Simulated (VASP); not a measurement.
Wanted: the native input for a VASP 6.6.1 run.

```yaml
Task: single point
Functional: PBE
Potentials_or_basis: VASP PAW PBE potentials, release 64 (Al, P)
Cutoff: 500 eV
k_mesh: 4 × 4 × 4
Occupations: gaussian, width 0.01 eV
Spin: no spin polarisation
Dipole_correction: no
Further_INCAR_settings: ALGO = Normal; EDIFF = 1e-06; NBANDS = 11
```

The structure of AlP lies in POSCAR:

```
AlP
1.0
    0.0000000000      2.6861190000      2.6861190000
    2.6861190000      0.0000000000      2.6861190000
    2.6861190000      2.6861190000      0.0000000000
Al P
1 1
Direct
    0.0000000000      0.0000000000      0.0000000000
    0.2500000000      0.2500000000      0.2500000000
```

The input as run:

INCAR

```
SYSTEM = AlP
PREC     = Accurate       ! precision mode
ENCUT    = 500            ! plane-wave cutoff, eV
EDIFF    = 1E-6           ! SCF threshold, eV
ISMEAR   = 0              ! smearing method
SIGMA    = 0.01           ! smearing width, eV
LREAL    = .False.        ! projectors in reciprocal space
LASPH    = .True.         ! aspherical terms in the spheres
NELM     = 120            ! most SCF steps
ALGO     = Normal         ! electronic algorithm
ISIF     = 2              ! what is computed and relaxed
LWAVE    = .False.        ! write WAVECAR
LCHARG   = .False.        ! write CHGCAR
GGA      = PE             ! functional
NBANDS   = 11             ! bands
GGA_COMPAT= .False.
```

KPOINTS

```
Automatic mesh
0
Gamma
  4 4 4
  0 0 0
```

Potentials or basis: VASP PAW PBE potentials, release 64 (Al, P).

Run with:

```console
$ cat potpaw_PBE.64/Al/POTCAR potpaw_PBE.64/P/POTCAR > POTCAR
$ mpirun -np 1 vasp_std > vasp.out
```

It gave:

```json
{"Pressure": "7.6 GPa", "Band gap on the k mesh": "1.45 eV, indirect (least direct gap 3.67 eV)"}
```

Caveat: the k points lie up to 0.51 Å⁻¹ apart.

It took 4.2 s on 1 thread of AMD EPYC 7R43 64-Core Processor (Zen 3), on a shared host, peak memory 0.11 GiB.
